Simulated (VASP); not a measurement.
The system is HfN (rocksalt type).

```
Hf N
1.0
     2.27404    2.27404    0.00000
    -2.27404    2.27404    0.00000
     0.00000    0.00000    4.54808
Hf N
2 2
Direct
  0.00000 0.00000 0.00000
  0.50000 0.50000 0.50000
  0.50000 0.50000 0.00000
  0.00000 0.00000 0.50000
```

Base run:

- Program: VASP 6.6.1
- Functional: RPBE
- Potentials or basis: VASP PAW PBE potentials, release 64 (Hf_pv, N)
- Cutoff: 520 eV
- k mesh: 11 × 11 × 8
- Occupations: fermi-dirac, width 0.08 eV
- Spin: no spin polarisation

Its results: band gap on the k mesh zero (bands 15 and 16 overlap by 6.01 eV); pressure 2.1 GPa.

Q: The run is repeated on the same cell with these changes: functional from RPBE to PBE. What comes out?

A: Band gap on the k mesh zero (bands 15 and 16 overlap by 6.00 eV); pressure -2.3 GPa.

PBE binds more tightly than RPBE, so the same cell stands under less pressure.

Caveats: spin-orbit coupling is left out, which moves the levels of the heavy elements; the PAW data sets were made with another functional, which shifts forces and pressure a little (at least some runs).

Wall-clock times with 4 atoms in the input: PBE single point, 61 s; RPBE single point, 68 s. They ran on one MPI rank of Intel Xeon 8481C. Launch command: `mpirun -np 1 vasp_std > vasp.out`. This isn't a like-for-like benchmark. The hosts were shared with other jobs.
